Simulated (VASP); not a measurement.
# BMoPS2 (an interface model) (r.s) in VASP: single point with r2SCAN+rVV10

Aim: the single point of BMoPS2 (an interface model) (r.s) with r2SCAN+rVV10.

Everything below comes from runs of VASP 6.6.1. Logs are shortened: lines on timing, memory, paths and dates and some standing lists are left out, and cuts for length are marked.

## Step 1: The cell of the first run

The cell holds layers of an interface, 5 atoms: a = 3.187 Å, b = 3.187 Å, c = 21.320 Å, α = 90.00°, β = 90.00°, γ = 120.00°.

## Step 2: Single point, r2SCAN+rVV10

Contents of POSCAR:

```
BMoPS2
1.0
    3.1872808106      0.0000000000      0.0000000000
   -1.5936404053      2.7602661510      0.0000000000
    0.0000000000      0.0000000000     21.3200000000
S Mo B P
2 1 1 1
Direct
    0.6666666667      0.3333333333      0.3493007549
    0.6666666667      0.3333333333      0.4948633329
    0.3333333333      0.6666666667      0.4220704424
    0.3333333333      0.6666666667      0.6527522988
    0.0000000000      0.0000000000      0.6523077301
```

Contents of INCAR.step1:

```
  ALGO = Normal
  DIPOL = 0.5 0.5 0.514
  EDIFF = 1E-5
  ENCUT = 460
  GGA = PE
  GGA_COMPAT = False
  IDIPOL = 3
  ISMEAR = 0
  LASPH = True
  LCHARG = False
  LDIPOL = True
  LREAL = False
  LWAVE = True
  NBANDS = 25
  NELM = 120
  NELMDL = -8
  PREC = Accurate
  SIGMA = 0.04
```

Contents of INCAR.step2:

```
  ALGO = Normal
  BPARAM = 11.95
  CPARAM = 0.0093
  DIPOL = 0.5 0.5 0.514
  EDIFF = 1E-6
  ENCUT = 460
  GGA_COMPAT = False
  IDIPOL = 3
  ISIF = 2
  ISMEAR = 0
  ISTART = 1
  IVDW_NL = 2
  LASPH = True
  LCHARG = False
  LDIPOL = True
  LMIXTAU = True
  LREAL = False
  LUSE_VDW = True
  LWAVE = False
  METAGGA = R2SCAN
  NBANDS = 25
  NELM = 120
  PREC = Accurate
  SIGMA = 0.04
```

Contents of KPOINTS:

```
k-points
0
Gamma
  12 12 1
```

Potentials or basis: VASP PAW PBE potentials, release 64 (S, Mo_sv, B, P).

Launch:

```console
$ cat potpaw_PBE.64/S/POTCAR potpaw_PBE.64/Mo_sv/POTCAR potpaw_PBE.64/B/POTCAR potpaw_PBE.64/P/POTCAR > POTCAR
$ cp INCAR.step1 INCAR
$ mpirun -np 1 vasp_std > vasp.out
$ cp INCAR.step2 INCAR
$ mpirun -np 1 vasp_std > vasp.out
```

OUTCAR:

```text
BPARAM = 11.95
   EDIFF = 1E-6
   ENCUT = 460
   ISIF = 2
   ISMEAR = 0
   ISTART = 1
   IVDW_NL = 2
   LASPH = True
   LREAL = False
   METAGGA = R2SCAN
   NELM = 120
   PREC = Accurate

 ion  position               nearest neighbor table
   1  0.667  0.333  0.349-   3 2.41   3 2.41   3 2.41
   2  0.667  0.333  0.495-   3 2.41   3 2.41   3 2.41
   3  0.333  0.667  0.422-   1 2.41   1 2.41   1 2.41   2 2.41   2 2.41   2 2.41
   4  0.333  0.667  0.653-   5 1.84   5 1.84   5 1.84
   5  0.000  0.000  0.652-   4 1.84   4 1.84   4 1.84

  LATTYP: Found a hexagonal cell.
 ALAT       =     3.1872808106
 C/A-ratio  =     6.6890874281

  Lattice vectors:

 A1 = (   3.1872808106,   0.0000000000,   0.0000000000)
 A2 = (  -1.5936404053,   2.7602661510,   0.0000000000)
 A3 = (   0.0000000000,   0.0000000000,  21.3200000000)

Analysis of symmetry for initial positions (statically):
=====================================================================
 Subroutine PRICEL returns:
 Original cell was already a primitive cell.

 Routine SETGRP: Setting up the symmetry group for a
 hexagonal supercell.

 Subroutine GETGRP returns: Found  6 space group operations
 (whereof  6 operations were pure point group operations)
 out of a pool of 24 trial point group operations.

The static configuration has the point symmetry C_3v.

Analysis of symmetry for dynamics (positions and initial velocities):
=====================================================================
 Subroutine PRICEL returns:
 Original cell was already a primitive cell.

 Routine SETGRP: Setting up the symmetry group for a
 hexagonal supercell.

 Subroutine GETGRP returns: Found  6 space group operations
 (whereof  6 operations were pure point group operations)
 out of a pool of 24 trial point group operations.

The dynamic configuration has the point symmetry C_3v.

 Subroutine INISYM returns: Found  6 space group operations
 (whereof  6 operations are pure point group operations),
 and found     1 'primitive' translations

----------------------------------------------------------------------------------------

                                     Primitive cell

  volume of cell :     187.5679

  direct lattice vectors                    reciprocal lattice vectors
     3.187280811  0.000000000  0.000000000     0.313747065  0.181141952  0.000000000
    -1.593640405  2.760266151  0.000000000     0.000000000  0.362283905  0.000000000
     0.000000000  0.000000000 21.320000000     0.000000000  0.000000000  0.046904315

  length of vectors
     3.187280811  3.187280811 21.320000000     0.362283905  0.362283905  0.046904315

  position of ions in fractional coordinates (direct lattice)
     0.666666667  0.333333333  0.349300755
     0.666666667  0.333333333  0.494863333
     0.333333333  0.666666667  0.422070442
     0.333333333  0.666666667  0.652752299
     0.000000000  0.000000000  0.652307730

  ion indices of the primitive-cell ions
   primitive index   ion index
                 1           1
                 2           2
                 3           3
                 4           4
                 5           5

----------------------------------------------------------------------------------------

 KPOINTS: k-points

Automatic generation of k-mesh.
 Grid dimensions read from file:
 generate k-points for:   12   12    1

 Generating k-lattice:

  Cartesian coordinates                     Fractional coordinates (reciprocal lattice)
     0.026145589  0.015095163  0.000000000     0.083333333  0.000000000  0.000000000
     0.000000000  0.030190325  0.000000000     0.000000000  0.083333333  0.000000000
     0.000000000  0.000000000  0.046904315     0.000000000  0.000000000  1.000000000

  Length of vectors
     0.030190325  0.030190325  0.046904315

  Shift w.r.t. Gamma in fractional coordinates (k-lattice)
     0.000000000  0.000000000  0.000000000

 Subroutine IBZKPT returns following result:
 ===========================================

 Found     19 irreducible k-points:

 Following reciprocal coordinates:
            Coordinates               Weight
  0.000000  0.000000  0.000000      1.000000
  0.083333  0.000000  0.000000      6.000000
  0.166667  0.000000  0.000000      6.000000
  0.250000  0.000000  0.000000      6.000000
  0.333333  0.000000  0.000000      6.000000
  0.416667  0.000000  0.000000      6.000000
[... 11 lines left out ...]
  0.333333  0.250000  0.000000     12.000000
  0.333333  0.333333  0.000000      2.000000
   k-points           NKPTS =     19   k-points in BZ     NKDIM =     19   number of bands    NBANDS=     25
   number of dos      NEDOS =    301   number of ions     NIONS =      5
   total plane-waves  NPLWV =  86400
   dimension x,y,z NGX =    24 NGY =   24 NGZ =  150
   dimension x,y,z NGXF=    48 NGYF=   48 NGZF=  300
   ions per type =               2   1   1   1
   NGX,Y,Z   is equivalent  to a cutoff of  12.52, 12.52, 11.70 a.u.
   NGXF,Y,Z  is equivalent  to a cutoff of  25.04, 25.04, 23.39 a.u.
 SYSTEM =  unknown system
   PREC   = accura    normal or accurate (medium, high low for compatibility)
   ISTART =      1    job   : 0-new  1-cont  2-samecut
   ICHARG =      0    charge: 1-file 2-atom 10-const
   ISPIN  =      1    spin polarized calculation?
   LNONCOLLINEAR =      F non collinear calculations
   LSORBIT =      F    spin-orbit coupling
   LASPH  =      T    aspherical Exc in radial PAW
   ENCUT  =  460.0 eV  33.81 Ry    5.81 a.u.   5.57  5.57 37.28*2*pi/ulx,y,z
   NELM   =    120;   NELMIN=  2; NELMDL=  0     # of ELM steps
   EDIFF  = 0.1E-05   stopping-criterion for ELM
   LREAL  =      F    real-space projection
   EDIFFG = 0.1E-04   stopping-criterion for IOM
   NSW    =      0    number of steps for IOM
   IBRION =     -1    ionic relax: 0-MD 1-quasi-New 2-CG
   NFREE  =      0    steps in history (QN), initial steepest desc. (CG)
   ISIF   =      2    stress and relaxation
   ISYM   =      2    0-nonsym 1-usesym 2-fastsym
   POTIM  = 0.5000    time-step for ionic-motion
   TEBEG  =    0.0;   TEEND  =   0.0 temperature during run
   PSTRESS=    0.0 pullay stress
   NELECT =      34.0000    total number of electrons
   NUPDOWN=      -1.0000    fix difference up-down
   EMIN   =  10.00;   EMAX   =-10.00  energy-range for DOS
   EFERMI =   0.00;   METHOD = LEGACY
   ISMEAR =     0;   SIGMA  =   0.04  broadening in eV -4-tet -1-fermi 0-gaus
   EFERMI_NEDOS =   21; number of points for ismear=-14 and -15
   IALGO  =     38    algorithm
   IMIX   =      4    mixing-type and parameters
     AMIX     =   0.40;   BMIX     =  1.00
     AMIX_MAG =   1.60;   BMIX_MAG =  1.00
  volume/ion in A,a.u.               =      37.51       253.15
  Fermi-wavevector in a.u.,A,eV,Ry     =   0.926506  1.750843 11.679427  0.858414
  Thomas-Fermi vector in A             =   2.052476
   LORBIT       =      0    0 simple, 1 ext, 2 COOP (PROOUT), +10 PAW based schemes
   METAGGA = R2SCAN    functional components
   LHFCALC =     F    Hartree Fock is set to
   AEXX    =    0.0000 exact exchange contribution
   IVDW_NL    =     2    kernel type
   BPARAM     =11.9500
   IVDW    =     0    specifies the selected vdW correction
   LEPSILON=     F    determine dielectric tensor
   LRPA    =     F    only Hartree local field effects (RPA)
 non-spin polarized calculation
 Gauss-broadening in eV      SIGMA  =   0.04
  energy-cutoff  :      460.00
  volume of cell :      187.57
 maximum number of plane-waves:      4255
 NGX is ok and might be reduce to    24
   NGX = 11   NGY = 11   NGZ = 75

 number of electron      33.9999997 magnetization

 dipolmoment           0.000000      0.000000     -0.011823 electrons x Angstroem

 Free energy of the ion-electron system (eV)
  ---------------------------------------------------
  ext. energy  EPLUGINS =         0.00000000
  ---------------------------------------------------
  free energy    TOTEN  =       -60.74093516 eV

  energy without entropy =      -60.74093516  energy(sigma->0) =      -60.74093516

 E-fermi :  -0.0512     XC(G=0):  -5.3189

 val. band max:       -0.2338553137   @ k =   0.3333   0.3333   0.0000
 cond. band min:       0.8236741391   @ k =   0.3333   0.3333   0.0000
 fundamental gap:      1.0575294528
 Fermi energy:        -0.0512137679

 k-point     1 :       0.0000    0.0000    0.0000
  band No.  band energies     occupation
      1     -63.6557      2.00000
      2     -37.0675      2.00000
      3     -36.8628      2.00000
      4     -36.8628      2.00000
      5     -15.6503      2.00000
      6     -14.7525      2.00000
[... 17 lines left out ...]
     24       4.8559      0.00000
     25       5.2334      0.00000

 k-point     2 :       0.0833    0.0000    0.0000
  band No.  band energies     occupation
      1     -63.6530      2.00000
      2     -37.0620      2.00000
      3     -36.8900      2.00000
      4     -36.8690      2.00000
      5     -15.5437      2.00000
      6     -14.6411      2.00000
[... 17 lines left out ...]
     24       5.3190      0.00000
     25       5.3857      0.00000

 k-point     3 :       0.1667    0.0000    0.0000
  band No.  band energies     occupation
      1     -63.6455      2.00000
      2     -37.0471      2.00000
      3     -36.9638      2.00000
      4     -36.8858      2.00000
      5     -15.2408      2.00000
      6     -14.3180      2.00000
[... 412 lines left out ...]
 k-point    18 :       0.3333    0.2500    0.0000
  band No.  band energies     occupation
      1     -63.6111      2.00000
      2     -37.1901      2.00000
      3     -37.0684      2.00000
      4     -36.9780      2.00000
      5     -13.5209      2.00000
      6     -13.3931      2.00000
[... 17 lines left out ...]
     24       6.9720      0.00000
     25       7.1276      0.00000

 k-point    19 :       0.3333    0.3333    0.0000
  band No.  band energies     occupation
      1     -63.6097      2.00000
      2     -37.1611      2.00000
      3     -37.1140      2.00000
      4     -36.9753      2.00000
      5     -13.4415      2.00000
      6     -13.3527      2.00000
[... 17 lines left out ...]
     24       6.7398      0.00000
     25       7.2854      0.00000

------------------------ aborting loop because EDIFF is reached ----------------------------------------

 vacuum level on the upper side and lower side of the slab       (xc-potential included)        -0.100         0.132

  FORCE on cell =-STRESS in cart. coord.  units (eV):
  Direction    XX          YY          ZZ          XY          YZ          ZX
  --------------------------------------------------------------------------------------
  -------------------------------------------------------------------------------------
  Total       -0.0042788     -0.0042788     -0.0290208     -0.0000000      0.0000000      0.0000000
  in kB       -0.0365486     -0.0365486     -0.2478911     -0.0000000      0.0000000      0.0000000
  external PRESSURE =      -0.1069961 kB  Pullay stress =       0.0000000 kB

 VOLUME and BASIS-vectors are now :
 -----------------------------------------------------------------------------
  energy-cutoff  :      460.00
  volume of cell :      187.57
      direct lattice vectors                 reciprocal lattice vectors
     3.187280811  0.000000000  0.000000000     0.313747065  0.181141952  0.000000000
    -1.593640405  2.760266151  0.000000000     0.000000000  0.362283905  0.000000000
     0.000000000  0.000000000 21.320000000     0.000000000  0.000000000  0.046904315

 POSITION                                       TOTAL-FORCE (eV/Angst)
 -----------------------------------------------------------------------------------
      1.59364      0.92009      7.44709        -0.000000      0.000000     -0.008193
      1.59364      0.92009     10.55049        -0.000000      0.000000      0.008872
     -0.00000      1.84018      8.99854         0.000000     -0.000000     -0.000124
     -0.00000      1.84018     13.91668         0.000000      0.000000     -0.000320
      0.00000      0.00000     13.90720         0.000000     -0.000000     -0.000235
 -----------------------------------------------------------------------------------
    total drift:                                0.000000     -0.000000      0.000832

  FREE ENERGIE OF THE ION-ELECTRON SYSTEM (eV)
  ---------------------------------------------------
  free  energy   TOTEN  =       -60.7409351623 eV

  energy  without entropy=      -60.7409351623  energy(sigma->0) =      -60.74093516

 vacuum level on the upper side and lower side of the slab         5.121         5.361
```

Wall time 6.4 min (1 thread of Intel Xeon Platinum 8375C at 2.90GHz (Ice Lake), shared host); peak memory 0.66 GiB.

Results:

| Item | Value |
| --- | --- |
| Free energy | -60.7409 eV |
| Largest force | 0.009 eV/Å |
| Band gap on the k mesh | 1.06 eV, direct |

Forces in eV/Å, atoms in the order of the input:
```
S    0.000  0.000 -0.008
S    0.000  0.000  0.009
Mo   0.000  0.000  0.000
B    0.000  0.000  0.000
P    0.000  0.000  0.000
```

Caveat: the PAW data sets were made with another functional, which shifts forces and pressure a little.
